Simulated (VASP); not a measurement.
# Si3Ge (P-4m2) in VASP: notebook

The runs below take Si3Ge through single point, with PBE, r2SCAN.

Everything below comes from runs of VASP 6.6.1. Logs are shortened: lines on timing, memory, paths and dates and some standing lists are left out, and cuts for length are marked.

## 1. The cell of the first run

It takes space group P-4m2 (No. 115, tetragonal). The conventional cell has a = 3.888 Å, b = 3.888 Å, c = 5.484 Å, α = 90.00°, β = 90.00°, γ = 90.00°. Si (site symmetry 2mm) has 2 Si at 2.36 Å and 2 Ge at 2.39 Å within 3.1 Å. Si (site symmetry -4m2) has 4 Si at 2.36 Å within 3.1 Å. Ge (site symmetry -4m2) has 4 Si at 2.39 Å within 3.2 Å.

## 2. Single point, PBE

Contents of INCAR:

```
ALGO = Normal
EDIFF = 1E-6
ENCUT = 500
GGA = PE
GGA_COMPAT = F
ISIF = 2
ISMEAR = 0
LASPH = T
LCHARG = F
LREAL = F
LWAVE = F
NBANDS = 21
NELM = 120
PREC = Accurate
SIGMA = 0.01
```

Contents of KPOINTS:

```
k-points
0
Gamma
  4 4 2
```

Contents of POSCAR:

```
Si3Ge
1.0
    3.8880966177      0.0000000000      0.0000000000
    0.0000000000      3.8880966177      0.0000000000
    0.0000000000      0.0000000000      5.4836775972
Si Ge
3 1
Direct
    0.5000000000      0.0000000000      0.7548774920
    0.5000000000      0.5000000000      0.0000000000
    0.0000000000      0.5000000000      0.2451225080
    0.0000000000      0.0000000000      0.5000000000
```

Potentials or basis: VASP PAW PBE potentials, release 64 (Si, Ge_d).

Launch:

```sh
cat potpaw_PBE.64/Si/POTCAR potpaw_PBE.64/Ge_d/POTCAR > POTCAR
mpirun -np 1 vasp_std > vasp.out
```

OUTCAR:

```text
EDIFF = 1E-6
   ENCUT = 500
   GGA = PE
   ISIF = 2
   ISMEAR = 0
   LASPH = T
   LREAL = F
   NELM = 120
   PREC = Accurate

 ion  position               nearest neighbor table
   1  0.500  0.000  0.755-   2 2.36   2 2.36   4 2.39   4 2.39
   2  0.500  0.500  0.000-   1 2.36   3 2.36   1 2.36   3 2.36
   3  0.000  0.500  0.245-   2 2.36   2 2.36   4 2.39   4 2.39
   4  0.000  0.000  0.500-   1 2.39   3 2.39   3 2.39   1 2.39

  LATTYP: Found a simple tetragonal cell.
 ALAT       =     3.8880966177
 C/A-ratio  =     1.4103758565

  Lattice vectors:

 A1 = (   3.8880966177,   0.0000000000,   0.0000000000)
 A2 = (   0.0000000000,   3.8880966177,   0.0000000000)
 A3 = (   0.0000000000,   0.0000000000,   5.4836775972)

Analysis of symmetry for initial positions (statically):
=====================================================================
 Subroutine PRICEL returns:
 Original cell was already a primitive cell.

 Routine SETGRP: Setting up the symmetry group for a
 simple tetragonal supercell.

 Subroutine GETGRP returns: Found  8 space group operations
 (whereof  8 operations were pure point group operations)
 out of a pool of 16 trial point group operations.

The static configuration has the point symmetry D_2d.

Analysis of symmetry for dynamics (positions and initial velocities):
=====================================================================
 Subroutine PRICEL returns:
 Original cell was already a primitive cell.

 Routine SETGRP: Setting up the symmetry group for a
 simple tetragonal supercell.

 Subroutine GETGRP returns: Found  8 space group operations
 (whereof  8 operations were pure point group operations)
 out of a pool of 16 trial point group operations.

The dynamic configuration has the point symmetry D_2d.

 Subroutine INISYM returns: Found  8 space group operations
 (whereof  8 operations are pure point group operations),
 and found     1 'primitive' translations

----------------------------------------------------------------------------------------

                                     Primitive cell

  volume of cell :      82.8984

  direct lattice vectors                    reciprocal lattice vectors
     3.888096618  0.000000000  0.000000000     0.257195255  0.000000000  0.000000000
     0.000000000  3.888096618  0.000000000     0.000000000  0.257195255  0.000000000
     0.000000000  0.000000000  5.483677597     0.000000000  0.000000000  0.182359371

  length of vectors
     3.888096618  3.888096618  5.483677597     0.257195255  0.257195255  0.182359371

  position of ions in fractional coordinates (direct lattice)
     0.500000000  0.000000000  0.754877492
     0.500000000  0.500000000  0.000000000
     0.000000000  0.500000000  0.245122508
     0.000000000  0.000000000  0.500000000

  ion indices of the primitive-cell ions
   primitive index   ion index
                 1           1
                 2           2
                 3           3
                 4           4

----------------------------------------------------------------------------------------

 KPOINTS: k-points

Automatic generation of k-mesh.
 Grid dimensions read from file:
 generate k-points for:    4    4    2

 Generating k-lattice:

  Cartesian coordinates                     Fractional coordinates (reciprocal lattice)
     0.064298814  0.000000000  0.000000000     0.250000000  0.000000000  0.000000000
     0.000000000  0.064298814  0.000000000     0.000000000  0.250000000  0.000000000
     0.000000000  0.000000000  0.091179686     0.000000000  0.000000000  0.500000000

  Length of vectors
     0.064298814  0.064298814  0.091179686

  Shift w.r.t. Gamma in fractional coordinates (k-lattice)
     0.000000000  0.000000000  0.000000000

 Subroutine IBZKPT returns following result:
 ===========================================

 Found     12 irreducible k-points:

 Following reciprocal coordinates:
            Coordinates               Weight
  0.000000  0.000000  0.000000      1.000000
  0.250000  0.000000  0.000000      4.000000
  0.500000  0.000000  0.000000      2.000000
  0.250000  0.250000  0.000000      4.000000
  0.500000  0.250000  0.000000      4.000000
  0.500000  0.500000  0.000000      1.000000
  0.000000  0.000000  0.500000      1.000000
  0.250000  0.000000  0.500000      4.000000
  0.500000  0.000000  0.500000      2.000000
  0.250000  0.250000  0.500000      4.000000
  0.500000  0.250000  0.500000      4.000000
  0.500000  0.500000  0.500000      1.000000
   k-points           NKPTS =     12   k-points in BZ     NKDIM =     12   number of bands    NBANDS=     21
   number of dos      NEDOS =    301   number of ions     NIONS =      4
   total plane-waves  NPLWV =  31360
   dimension x,y,z NGX =    28 NGY =   28 NGZ =   40
   dimension x,y,z NGXF=    56 NGYF=   56 NGZF=   80
   ions per type =               3   1
   NGX,Y,Z   is equivalent  to a cutoff of  11.97, 11.97, 12.13 a.u.
   NGXF,Y,Z  is equivalent  to a cutoff of  23.94, 23.94, 24.25 a.u.
 SYSTEM =  unknown system
   PREC   = accura    normal or accurate (medium, high low for compatibility)
   ISTART =      0    job   : 0-new  1-cont  2-samecut
   ICHARG =      2    charge: 1-file 2-atom 10-const
   ISPIN  =      1    spin polarized calculation?
   LNONCOLLINEAR =      F non collinear calculations
   LSORBIT =      F    spin-orbit coupling
   LASPH  =      T    aspherical Exc in radial PAW
   ENCUT  =  500.0 eV  36.75 Ry    6.06 a.u.   7.09  7.09 10.00*2*pi/ulx,y,z
   NELM   =    120;   NELMIN=  2; NELMDL= -5     # of ELM steps
   EDIFF  = 0.1E-05   stopping-criterion for ELM
   LREAL  =      F    real-space projection
   EDIFFG = 0.1E-04   stopping-criterion for IOM
   NSW    =      0    number of steps for IOM
   IBRION =     -1    ionic relax: 0-MD 1-quasi-New 2-CG
   NFREE  =      0    steps in history (QN), initial steepest desc. (CG)
   ISIF   =      2    stress and relaxation
   ISYM   =      2    0-nonsym 1-usesym 2-fastsym
   POTIM  = 0.5000    time-step for ionic-motion
   TEBEG  =    0.0;   TEEND  =   0.0 temperature during run
   PSTRESS=    0.0 pullay stress
   NELECT =      26.0000    total number of electrons
   NUPDOWN=      -1.0000    fix difference up-down
   EMIN   =  10.00;   EMAX   =-10.00  energy-range for DOS
   EFERMI =   0.00;   METHOD = LEGACY
   ISMEAR =     0;   SIGMA  =   0.01  broadening in eV -4-tet -1-fermi 0-gaus
   EFERMI_NEDOS =   21; number of points for ismear=-14 and -15
   IALGO  =     38    algorithm
   IMIX   =      4    mixing-type and parameters
     AMIX     =   0.40;   BMIX     =  1.00
     AMIX_MAG =   1.60;   BMIX_MAG =  1.00
  volume/ion in A,a.u.               =      20.72       139.86
  Fermi-wavevector in a.u.,A,eV,Ry     =   1.112288  2.101920 16.832920  1.237185
  Thomas-Fermi vector in A             =   2.248861
   LORBIT       =      0    0 simple, 1 ext, 2 COOP (PROOUT), +10 PAW based schemes
   GGA     = PE    functional components
   LHFCALC =     F    Hartree Fock is set to
   AEXX    =    0.0000 exact exchange contribution
   IVDW    =     0    specifies the selected vdW correction
   LEPSILON=     F    determine dielectric tensor
   LRPA    =     F    only Hartree local field effects (RPA)
 non-spin polarized calculation
 Gauss-broadening in eV      SIGMA  =   0.01
  energy-cutoff  :      500.00
  volume of cell :       82.90
 maximum number of plane-waves:      2116
   NGX = 15   NGY = 15   NGZ = 19

 number of electron      26.0000032 magnetization

 Free energy of the ion-electron system (eV)
  ---------------------------------------------------
  ext. energy  EPLUGINS =         0.00000000
  ---------------------------------------------------
  free energy    TOTEN  =       -20.57029940 eV

  energy without entropy =      -20.57029940  energy(sigma->0) =      -20.57029940

 E-fermi :   5.6625     XC(G=0):  -9.5346

 val. band max:        5.5899646642   @ k =   0.0000   0.0000   0.0000
 cond. band min:       5.9712018095   @ k =   0.5000   0.5000   0.0000
 fundamental gap:      0.3812371452
 Fermi energy:         5.6624854855

 k-point     1 :       0.0000    0.0000    0.0000
  band No.  band energies     occupation
      1     -18.6210      2.00000
      2     -18.6163      2.00000
      3     -18.6163      2.00000
      4     -18.5976      2.00000
      5     -18.5850      2.00000
      6      -6.5842      2.00000
[... 13 lines left out ...]
     20      13.1261      0.00000
     21      13.5368      0.00000

 k-point     2 :       0.2500    0.0000    0.0000
  band No.  band energies     occupation
      1     -18.6191      2.00000
      2     -18.6163      2.00000
      3     -18.6162      2.00000
      4     -18.5961      2.00000
      5     -18.5862      2.00000
      6      -6.0594      2.00000
[... 13 lines left out ...]
     20      12.0510      0.00000
     21      13.1416      0.00000

 k-point     3 :       0.5000    0.0000    0.0000
  band No.  band energies     occupation
      1     -18.6205      2.00000
      2     -18.6160      2.00000
      3     -18.6137      2.00000
      4     -18.5940      2.00000
      5     -18.5874      2.00000
      6      -4.7888      2.00000
[... 13 lines left out ...]
     20      11.3705      0.00000
     21      11.6243      0.00000
[... 169 lines left out ...]
 k-point    11 :       0.5000    0.2500    0.5000
  band No.  band energies     occupation
      1     -18.6204      2.00000
      2     -18.6183      2.00000
      3     -18.6086      2.00000
      4     -18.5933      2.00000
      5     -18.5888      2.00000
      6      -4.0241      2.00000
[... 13 lines left out ...]
     20      12.7017      0.00000
     21      12.8171      0.00000

 k-point    12 :       0.5000    0.5000    0.5000
  band No.  band energies     occupation
      1     -18.6202      2.00000
      2     -18.6202      2.00000
      3     -18.6043      2.00000
      4     -18.5924      2.00000
      5     -18.5901      2.00000
      6      -2.9468      2.00000
[... 13 lines left out ...]
     20      10.6569      0.00000
     21      10.6569      0.00000

------------------------ aborting loop because EDIFF is reached ----------------------------------------

  FORCE on cell =-STRESS in cart. coord.  units (eV):
  Direction    XX          YY          ZZ          XY          YZ          ZX
  --------------------------------------------------------------------------------------
  -------------------------------------------------------------------------------------
  Total        1.2278088      1.2278088      0.4364913      0.0000000      0.0000000      0.0000000
  in kB       23.7298671     23.7298671      8.4360704      0.0000000      0.0000000      0.0000000
  external PRESSURE =      18.6319349 kB  Pullay stress =       0.0000000 kB

 VOLUME and BASIS-vectors are now :
 -----------------------------------------------------------------------------
  energy-cutoff  :      500.00
  volume of cell :       82.90
      direct lattice vectors                 reciprocal lattice vectors
     3.888096618  0.000000000  0.000000000     0.257195255  0.000000000  0.000000000
     0.000000000  3.888096618  0.000000000     0.000000000  0.257195255  0.000000000
     0.000000000  0.000000000  5.483677597     0.000000000  0.000000000  0.182359371

 POSITION                                       TOTAL-FORCE (eV/Angst)
 -----------------------------------------------------------------------------------
      1.94405      0.00000      4.13950         0.000000     -0.000000      0.105255
      1.94405      1.94405      0.00000        -0.000000      0.000000      0.000000
      0.00000      1.94405      1.34417         0.000000     -0.000000     -0.105255
      0.00000      0.00000      2.74184         0.000000     -0.000000      0.000000
 -----------------------------------------------------------------------------------
    total drift:                               -0.000000      0.000000      0.000000

  FREE ENERGIE OF THE ION-ELECTRON SYSTEM (eV)
  ---------------------------------------------------
  free  energy   TOTEN  =       -20.5702994029 eV

  energy  without entropy=      -20.5702994029  energy(sigma->0) =      -20.57029940
```

It took 13 s on 1 thread of Intel Xeon 8481C, shared host; peak memory 0.18 GiB.

Results:

| Property | Result |
| --- | --- |
| Free energy | -20.5703 eV |
| Pressure | 1.9 GPa |
| Largest force | 0.105 eV/Å |
| Band gap on the k mesh | 0.38 eV (least direct gap 0.63 eV) |

Forces on the atoms (eV/Å):
```
Si   0.000  0.000  0.105
Si   0.000  0.000  0.000
Si   0.000  0.000 -0.105
Ge   0.000  0.000  0.000
```

Stress tensor (GPa, compression positive):
```
2.37 0.00 0.00
0.00 2.37 0.00
0.00 0.00 0.84
```

Caveat: the k points lie up to 0.57 Å⁻¹ apart.

## 3. Single point, PBE

Contents of INCAR:

```
  PREC = Accurate
  ENCUT = 500
  EDIFF = 1E-6
  ISMEAR = 0
  SIGMA = 0.01
  LREAL = False
  LASPH = True
  NELM = 120
  ALGO = Normal
  ISIF = 2
  LWAVE = False
  LCHARG = False
  GGA = PE
  NBANDS = 21
  GGA_COMPAT = False
```

Contents of KPOINTS:

```
Automatic mesh
0
Gamma
  2 2 2
```

POSCAR is that of step 2.

Potentials or basis: VASP PAW PBE potentials, release 64 (Si, Ge_d).

Launch:

```sh
cat potpaw_PBE.64/Si/POTCAR potpaw_PBE.64/Ge_d/POTCAR > POTCAR
mpirun -np 1 vasp_std > vasp.out
```

Wall time 8.6 s (1 thread of Intel Xeon 8481C, shared host); peak memory 0.17 GiB.

Results (log left out):

| Item | Value |
| --- | --- |
| Free energy | -18.7011 eV |
| Pressure | 4.3 GPa |
| Largest force | 0.229 eV/Å |
| Band gap on the k mesh | 0.36 eV (least direct gap 0.58 eV) |

Forces in eV/Å, atoms in the order of the input:
```
Si   0.000  0.000  0.229
Si   0.000  0.000  0.000
Si   0.000  0.000 -0.229
Ge   0.000  0.000  0.000
```

Stress tensor (GPa, compression positive):
```
 7.01  0.00  0.00
 0.00  7.01  0.00
 0.00  0.00 -0.97
```

Levels at points of the mesh, in eV from the valence-band top:
```tsv
k point	band 9	band 10	band 11	band 12	band 13	band 14	band 15	band 16	band 17	band 18
(0.00, 0.00, 0.00)	-2.95	-2.95	-0.03	0.00	0.00	0.58	0.76	2.48	2.50	2.50
(0.50, 0.00, 0.00)	-5.54	-3.82	-3.78	-1.53	-1.28	2.13	2.48	4.58	4.79	5.03
(0.50, 0.50, 0.00)	-7.89	-2.99	-2.93	-2.93	-2.86	0.36	0.78	0.78	0.89	9.64
(0.00, 0.00, 0.50)	-3.56	-2.07	-2.07	-1.85	-1.85	0.87	1.18	3.04	3.13	5.57
(0.50, 0.00, 0.50)	-7.00	-1.43	-1.29	-1.23	-1.13	0.95	1.39	3.17	3.30	3.42
(0.50, 0.50, 0.50)	-7.73	-3.91	-3.91	-3.90	-3.85	4.20	4.34	4.34	4.47	4.68
```

Caveat: the k points lie up to 0.81 Å⁻¹ apart, too coarse for converged energies, forces and pressures.

(Continued in part 2 of 2.)
